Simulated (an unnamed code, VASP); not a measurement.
# HfN in VASP and in the unnamed code

The input INCAR:

```
SYSTEM = HfN
  PREC = Accurate
  ENCUT = 520
  EDIFF = 1E-6
  ISMEAR = 1
  SIGMA = 0.1
  LREAL = .FALSE.
  LASPH = .TRUE.
  NELM = 100
  ALGO = Normal
  ISIF = 2
  LWAVE = .FALSE.
  LCHARG = .FALSE.
  NBANDS = 23
```

File KPOINTS:

```
Automatic mesh
0
G
  8 8 4
  0 0 0
```

The input POSCAR:

```
HfN
1.0
    3.0771751408      0.0000000000      0.0000000000
   -1.5385826609      2.6649062734      0.0000000000
    0.0000000000      0.0000000000      5.3187072978
Hf N
2 2
Direct
    0.6666666667      0.3333333333      0.7500000000
    0.3333333333      0.6666666667      0.2500000000
    0.0000000000      0.0000000000      0.0000000000
    0.0000000000      0.0000000000      0.5000000000
```

Input for the unnamed code:

```yaml
crystal:
  lattice:
    - [3.0771751408160366, 0.0, 0.0]
    - [-1.5385826609257087, 2.6649062733710775, 0.0]
    - [0.0, 0.0, 5.318707297758417]
  atoms:
    - { symbol: Hf, position: [0.6666666666666666, 0.3333333333333333, 0.75] }
    - { symbol: Hf, position: [0.3333333333333333, 0.6666666666666666, 0.25] }
    - { symbol: "N", position: [0.0, 0.0, 0.0] }
    - { symbol: "N", position: [0.0, 0.0, 0.5] }
basis:
  ecutwfc: 557.833418042754
kpoints:
  mp_grid:
    grid: [8, 8, 4]
hamiltonian:
  xc: lda
  pseudopotentials:
    kind: paw
scf:
  convergence:
    dr2_threshold: 1.0e-09
  occupations:
    method: cold
    width: 0.1
output:
  stress: true
```

Alike in both runs: task single point; functional LDA; k mesh 8 × 8 × 4; no spin polarisation.

|  | VASP | unnamed code |
| --- | --- | --- |
| version | VASP 6.6.1 | unnamed code |
| potentials or method | VASP PAW LDA potentials, release 64 (Hf_pv, N), cutoff 520 eV | plane waves, PAW |
| occupations | methfessel-paxton of order 1, width 0.1 eV | cold, width 0.1 eV |
| valence electrons in the cell | 30 | 62 |

```csv
,VASP,unnamed code,unnamed code less VASP
pressure (GPa),6.2,7.2,+1.01
"traceless stress, the component that is largest in VASP (GPa)",0.43,0.45,+0.028
```

LDA's correlation is that of Perdew and Zunger in VASP and of Perdew and Wang (1992) in the unnamed code. VASP's potentials hold 30 valence electrons a cell and the unnamed code's 62, so a difference there can come from the potentials and not from the codes. The unnamed code's warnings: stress scf threshold loose, structure snapped to symmetry.

Neither program's run includes spin-orbit coupling.
